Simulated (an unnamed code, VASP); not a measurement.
# One calculation of PbO2, two programs

The input INCAR:

```
SYSTEM = PbO2
PREC = Accurate
ENCUT = 1340
EDIFF = 1E-6
ISMEAR = 0
SIGMA = 0.1
LREAL = .FALSE.
LASPH = .TRUE.
NELM = 200
ALGO = Normal
ISIF = 2
LWAVE = .FALSE.
LCHARG = .FALSE.
ISPIN = 2
MAGMOM = 0 0 0
LORBIT = 11
LDAU = .TRUE.
LDAUTYPE = 2
LDAUL = -1 1
LDAUU = 0 1.6
LDAUJ = 0 0
LDAUPRINT = 1
GGA = PE
NBANDS = 24
GGA_COMPAT = .FALSE.
```

The input KPOINTS:

```
regular mesh
0
G
  6 6 6
  0 0 0
```

POSCAR

```
PbO2
1.0
    0.0000000000      2.7019920000      2.7019920000
    2.7019920000      0.0000000000      2.7019920000
    2.7019920000      2.7019920000      0.0000000000
Pb O
1 2
Direct
    0.0000000000      0.0000000000      0.0000000000
    0.2500000000      0.2500000000      0.2500000000
    0.7500000000      0.7500000000      0.7500000000
```

Input for the unnamed code:

```yaml
crystal:
  lattice:
    - [0.0, 2.701992, 2.701992]
    - [2.701992, 0.0, 2.701992]
    - [2.701992, 2.701992, 0.0]
  atoms:
    - { symbol: Pb, position: [0.0, 0.0, 0.0] }
    - { symbol: O, position: [0.25, 0.25, 0.25] }
    - { symbol: O, position: [0.75, 0.75, 0.75] }
basis:
  ecutwfc: "17 Ha"
kpoints:
  mp_grid: { grid: [6, 6, 6] }
hamiltonian:
  xc: pbe
  hubbard: { sites: [{ species: O, l: p, u_eff: 1.6 }] }
scf:
  occupations: { method: gaussian, width: 0.1 }
output:
  forces: true
  stress: true
  eigenvalues: true
magnetization:
  spin_polarized: true
  initial_magnetization: 2.0
```

Alike in both runs: task single point; functional PBE; k mesh 6 × 6 × 6; occupations gaussian, width 0.1 eV; collinear spin; Hubbard terms O p U = 1.6 eV.

|  | VASP | unnamed code |
| --- | --- | --- |
| version | VASP 6.6.1 | unnamed code |
| potentials or method | VASP PAW PBE potentials, release 64 (Pb_d, O_h) | scalar-relativistic, plane waves, PAW |
| plane-wave cutoff (eV) | 1340 | 463 |
| valence electrons in the cell | 26 | 26 |

```tsv
	VASP	unnamed code	unnamed code less VASP
gap on the k mesh at the Fermi level (eV)	none	none	-
pressure (GPa)	0.6	-2.2	-2.85
```

The programs project onto different local orbitals, so the same U acts differently, and such runs can settle in different states. A gap of «none» marks a metal or a gap that the smearing closes. The unnamed code's warnings: filled band counts differ across k points, seeded moment not kept.

Neither program's run includes spin-orbit coupling.

How long it took:

|  | unnamed code | VASP |
| --- | --- | --- |
| wall time | 7.8 s | not given |
| run on | 1 thread | 1 core |
| processor | not recorded | AMD EPYC 7R13 (Zen 3) |
| launch command | `dft run input.yaml --threads 1 --pin off --max-ram 1331MiB --backend cpu --events-out ev --progress --plain --runs-dir out` | `mpirun -np 1 vasp_std > vasp.out` |

Each time is that of a single run on a shared host, so it is rough. A run may also have computed things that aren't shown. The unnamed code was a development build.
